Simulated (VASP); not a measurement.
Wanted: the native input for a VASP 6.6.1 run.

* Task: electric field gradients
* Functional: r2SCAN
* Potentials or basis: VASP PAW PBE potentials, release 64 (Ni)
* Cutoff: 580 eV
* k mesh: 18 × 18 × 18
* Occupations: fermi-dirac, width 0.05 eV
* Spin: collinear spin, ferromagnetic start
* Starting moments: [1.5] μB
* Dipole correction: no
* Further INCAR settings: ALGO = Normal; EDIFF = 1e-08; NBANDS = 15

Crystal: Ni.

```
Ni
1.0
     0.00000    1.79122    1.79122
     1.79122    0.00000    1.79122
     1.79122    1.79122    0.00000
Ni
1
Direct
  0.00000 0.00000 0.00000
```

One way to write it, as run:

POSCAR

```
Ni
1.0
    0.0000000000      1.7912151680      1.7912151680
    1.7912151680      0.0000000000      1.7912151680
    1.7912151680      1.7912151680      0.0000000000
Ni
1
Direct
    0.0000000000      0.0000000000      0.0000000000
```

INCAR.step1

```
SYSTEM = Ni
PREC = Accurate ; ENCUT = 580
ISMEAR = -1 ; SIGMA = 0.05
LREAL = .False. ; LASPH = .True.
NELM = 200 ; ISPIN = 2
MAGMOM = 1.5 ; LMAXMIX = 4
NBANDS = 15 ; GGA = PE
ALGO = Normal ; EDIFF = 1E-5
LWAVE = .True. ; LCHARG = .False.
GGA_COMPAT = .False.
```

INCAR.step2

```
SYSTEM = Ni
PREC = Accurate ; ENCUT = 580
EDIFF = 1E-8 ; ISMEAR = -1
SIGMA = 0.05 ; LREAL = .False.
LASPH = .True. ; NELM = 200
ALGO = Normal ; ISIF = 2
LWAVE = .False. ; LCHARG = .False.
ISPIN = 2 ; MAGMOM = 1.5
LORBIT = 11 ; LMAXMIX = 4
METAGGA = R2SCAN ; LMIXTAU = .True.
LEFG = .True. ; NBANDS = 15
ISTART = 1 ; GGA_COMPAT = .False.
```

KPOINTS

```
regular mesh
0
Gamma
  18 18 18
  0 0 0
```

Potentials or basis: VASP PAW PBE potentials, release 64 (Ni).

Command:

```console
$ cat potpaw_PBE.64/Ni/POTCAR > POTCAR
$ cp INCAR.step1 INCAR
$ mpirun -np 1 vasp_std > vasp.out
$ cp INCAR.step2 INCAR
$ mpirun -np 1 vasp_std > vasp.out
```

It gave:

| Property | Result |
| --- | --- |
| Pressure | -15.2 GPa |
| Net moment | 0.76 μB per cell |
| Site moments | Ni +0.80 μB |
| Largest electric field gradient by atom | under 0.05 V/Å² on every atom |
| Valence electrons inside the program's atomic spheres | Ni 9.25 |

Caveat: the cell stands under tension; the PAW data sets were made with another functional, which shifts forces and pressure a little.

Run time: 5.5 min on 1 thread of Intel Xeon 8481C, with other jobs on the host, peak memory 0.18 GiB.
